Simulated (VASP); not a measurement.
# Gd (P6_3/mmc) in VASP: single point with PBE

Aim: the single point of Gd with PBE.

Everything below comes from runs of VASP 6.6.1. Logs are shortened: lines on timing, memory, paths and dates and some standing lists are left out, and cuts for length are marked.

## (1) The cell of the first run

Symmetry: P6_3/mmc, No. 194, hexagonal system. The conventional cell has a = 3.636 Å, b = 3.636 Å, c = 5.783 Å, α = 90.00°, β = 90.00°, γ = 120.00°. Within 4.7 Å of Gd (site symmetry -6m2) lie 12 Gd at 3.57 to 3.64 Å.

## (2) Single point, PBE, collinear spin, ferromagnetic start

The input, INCAR:

```
PREC = Accurate
ENCUT = 600
EDIFF = 1E-6
ISMEAR = -1
SIGMA = 0.05
LREAL = False
LASPH = True
NELM = 200
ALGO = Normal
ISIF = 2
LWAVE = False
LCHARG = True
ISPIN = 2
MAGMOM = 7 7
LORBIT = 11
LMAXMIX = 6
GGA = PE
LELF = True
LVHAR = True
NBANDS = 29
GGA_COMPAT = False
```

The input, KPOINTS:

```
regular mesh
0
Gamma
  8 8 6
```

The input, POSCAR:

```
Gd
1.0
    3.6360000000      0.0000000000      0.0000000000
   -1.8180000000      3.1488684000      0.0000000000
    0.0000000000      0.0000000000      5.7830000000
Gd
2
Direct
    0.3333333330      0.6666666670      0.2500000000
    0.6666666670      0.3333333330      0.7500000000
```

Potentials or basis: VASP PAW PBE potentials, release 64 (Gd).

The run is started by

```console
> cat potpaw_PBE.64/Gd/POTCAR > POTCAR
> mpirun -np 1 vasp_std > vasp.out
```

OUTCAR:

```text
PREC = Accurate
   ENCUT = 600
   EDIFF = 1E-6
   ISMEAR = -1
   LREAL = False
   LASPH = True
   NELM = 200
   ISIF = 2
   ISPIN = 2
   LORBIT = 11
   GGA = PE

 ion  position               nearest neighbor table
   1  0.333  0.667  0.250-
   2  0.667  0.333  0.750-

  LATTYP: Found a hexagonal cell.
 ALAT       =     3.6360000000
 C/A-ratio  =     1.5904840484

  Lattice vectors:

 A1 = (   3.6360000000,   0.0000000000,   0.0000000000)
 A2 = (  -1.8180000000,   3.1488684000,   0.0000000000)
 A3 = (   0.0000000000,   0.0000000000,   5.7830000000)

Analysis of symmetry for initial positions (statically):
=====================================================================
 Subroutine PRICEL returns:
 Original cell was already a primitive cell.

 Routine SETGRP: Setting up the symmetry group for a
 hexagonal supercell.

 Subroutine GETGRP returns: Found 24 space group operations
 (whereof 12 operations were pure point group operations)
 out of a pool of 24 trial point group operations.

The static configuration has the point symmetry D_3d.
 The point group associated with its full space group is D_6h.

Analysis of symmetry for dynamics (positions and initial velocities):
=====================================================================
 Subroutine PRICEL returns:
 Original cell was already a primitive cell.

 Routine SETGRP: Setting up the symmetry group for a
 hexagonal supercell.

 Subroutine GETGRP returns: Found 24 space group operations
 (whereof 12 operations were pure point group operations)
 out of a pool of 24 trial point group operations.

The dynamic configuration has the point symmetry D_3d.
 The point group associated with its full space group is D_6h.

Analysis of structural, dynamic, and magnetic symmetry:
=====================================================================
 Subroutine PRICEL returns:
 Original cell was already a primitive cell.

 Routine SETGRP: Setting up the symmetry group for a
 hexagonal supercell.

 Subroutine GETGRP returns: Found 24 space group operations
 (whereof 12 operations were pure point group operations)
 out of a pool of 24 trial point group operations.

The overall configuration has the point symmetry D_3d.
 The point group associated with its full space group is D_6h.

 Subroutine INISYM returns: Found 24 space group operations
[... 111 lines left out ...]
   EFERMI =   0.00;   METHOD = LEGACY
   ISMEAR =    -1;   SIGMA  =   0.05  broadening in eV -4-tet -1-fermi 0-gaus
   EFERMI_NEDOS =   21; number of points for ismear=-14 and -15
   IALGO  =     38    algorithm
   IMIX   =      4    mixing-type and parameters
     AMIX     =   0.40;   BMIX     =  1.00
     AMIX_MAG =   1.60;   BMIX_MAG =  1.00
  volume/ion in A,a.u.               =      33.11       223.41
  Fermi-wavevector in a.u.,A,eV,Ry     =   1.336181  2.525015 24.291548  1.785378
  Thomas-Fermi vector in A             =   2.464827
   LORBIT       =     11    0 simple, 1 ext, 2 COOP (PROOUT), +10 PAW based schemes
   GGA     = PE    functional components
   LHFCALC =     F    Hartree Fock is set to
   AEXX    =    0.0000 exact exchange contribution
   IVDW    =     0    specifies the selected vdW correction
   LEPSILON=     F    determine dielectric tensor
   LRPA    =     F    only Hartree local field effects (RPA)
 spin polarized calculation
  energy-cutoff  :      600.00
  volume of cell :       66.21
 maximum number of plane-waves:      2243
 NGX is ok and might be reduce to    30

 number of electron      35.9999994 magnetization      15.2914625

 Free energy of the ion-electron system (eV)
  ---------------------------------------------------
  ext. energy  EPLUGINS =         0.00000000
  ---------------------------------------------------
  free energy    TOTEN  =       -23.43023475 eV

  energy without entropy =      -23.40538953  energy(sigma->0) =      -23.41781214

 E-fermi :   2.9582     XC(G=0):  -9.9695

 val. band max:        2.9512932531   @ k =   0.1250   0.0000   0.3333
 cond. band min:       2.9751942315   @ k =   0.2500   0.2500   0.0000
 fundamental gap:      0.0239009784
 Fermi energy:         2.9581625127

 spin component 1

 k-point     1 :       0.0000    0.0000    0.0000
  band No.  band energies     occupation
      1     -42.3533      1.00000
      2     -42.2842      1.00000
      3     -20.0955      1.00000
      4     -19.4829      1.00000
      5     -19.4829      1.00000
      6     -19.3767      1.00000
[... 757 lines left out ...]
     28       4.3017      0.00000
     29       4.7842      0.00000

 [... further k-points ...]

 spin component 2

 k-point     1 :       0.0000    0.0000    0.0000
  band No.  band energies     occupation
      1     -39.1086      1.00000
      2     -39.0220      1.00000
      3     -17.8489      1.00000
      4     -17.1043      1.00000
      5     -17.1043      1.00000
      6     -16.9796      1.00000
[... 757 lines left out ...]
     28       5.5070      0.00000
     29       5.9054      0.00000

 [... further k-points ...]
[... 5 lines left out ...]
  --------------------------------------------------------------------------------------
  -------------------------------------------------------------------------------------
  Total        0.1744004      0.1744004      0.3498385      0.0000000      0.0000000      0.0000000
  in kB        4.2201374      4.2201375      8.4653836      0.0000000      0.0000000      0.0000000
  external PRESSURE =       5.6352195 kB  Pullay stress =       0.0000000 kB

 VOLUME and BASIS-vectors are now :
 -----------------------------------------------------------------------------
  energy-cutoff  :      600.00
  volume of cell :       66.21
      direct lattice vectors                 reciprocal lattice vectors
     3.636000000  0.000000000  0.000000000     0.275027503  0.158787201  0.000000000
    -1.818000000  3.148868400  0.000000000     0.000000000  0.317574402  0.000000000
     0.000000000  0.000000000  5.783000000     0.000000000  0.000000000  0.172920629

 POSITION                                       TOTAL-FORCE (eV/Angst)
 -----------------------------------------------------------------------------------
     -0.00000      2.09925      1.44575        -0.000000      0.000000      0.000000
      1.81800      1.04962      4.33725         0.000000     -0.000000      0.000000
 -----------------------------------------------------------------------------------
    total drift:                               -0.000001      0.000001     -0.000000

  FREE ENERGIE OF THE ION-ELECTRON SYSTEM (eV)
  ---------------------------------------------------
  free  energy   TOTEN  =       -23.4302347495 eV

  energy  without entropy=      -23.4053895272  energy(sigma->0) =      -23.41781214

 total charge

# of ion       s       p       d       f       tot
--------------------------------------------------
    1        2.074   5.567   0.572   6.978  15.192
    2        2.074   5.567   0.572   6.978  15.192
--------------------------------------------------
tot          4.148  11.135   1.145  13.957  30.384

 magnetization (x)

# of ion       s       p       d       f       tot
--------------------------------------------------
    1        0.004  -0.051   0.221   6.825   6.999
    2        0.004  -0.051   0.221   6.825   6.999
--------------------------------------------------
tot          0.008  -0.103   0.442  13.650  13.997
```

stdout:

```text
POSCAR found type information on POSCAR Gd
 POSCAR found :  1 types and       2 ions
 scaLAPACK will be used
 LDA part: xc-table for (Slater+PW92), standard interpolation
 POSCAR, INCAR and KPOINTS ok, starting setup
 FFT: planning ... GRIDC
 FFT: planning ... GRID_SOFT
 FFT: planning ... GRID
 WAVECAR not read
 entering main loop
```

Run time: 6.6 min. Hardware: 1 thread of Intel Xeon (Emerald Rapids), shared host; peak memory 0.34 GiB.

What came out:

- Free energy: -23.4302 eV
- Pressure: 0.6 GPa
- Net moment: 15.29 μB per cell
- Site moments: Gd +7.00 μB
- Valence electrons inside the program's atomic spheres: Gd 15.19

Caveat: spin-orbit coupling is left out, which moves the levels of the heavy elements; semilocal functionals describe open f shells poorly, which spoils levels, moments and volumes.
